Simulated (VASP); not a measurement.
Here is a VASP 6.6.1 calculation.

File INCAR:

```
ALGO = Normal
EDIFF = 1E-8
ENCUT = 400
GGA = PS
GGA_COMPAT = F
ISIF = 2
ISMEAR = -1
LASPH = T
LCHARG = F
LEFG = T
LREAL = F
LWAVE = F
NBANDS = 14
NELM = 120
PREC = Accurate
SIGMA = 0.08
```

Contents of KPOINTS:

```
k-points
0
Gamma
  16 16 16
```

The input POSCAR:

```
Rh
1.0
    0.0000000000      1.8445035000      1.9015500000
    1.8445035000      0.0000000000      1.9015500000
    1.8445035000      1.8445035000      0.0000000000
Rh
1
Direct
    0.0000000000      0.0000000000      0.0000000000
```

Potentials or basis: VASP PAW PBE potentials, release 64 (Rh_pv).

Launch:

```console
$ cat potpaw_PBE.64/Rh_pv/POTCAR > POTCAR
$ mpirun -np 1 vasp_std > vasp.out
```

(1) Estimate the pressure.

(2) Estimate the band gap on the k mesh.

Results:

(1) 13.1 GPa.

(2) zero (an odd number of electrons rules out a gap without spin polarisation).

Caveat: the cell differs from its parent crystal (equal xx and yy strain of -3 %); the stress differs along the axes, from 7 to 16 GPa; without QUAD_EFG the Cq values of the log hold for a quadrupole moment of 1 mb, not for the nuclei; the PAW data sets were made with another functional, which shifts forces and pressure a little.

Run time: the VASP run behind this took 41 s (wall time) on one MPI rank of Intel Xeon 8481C. The host was shared with other jobs, which can slow a run.
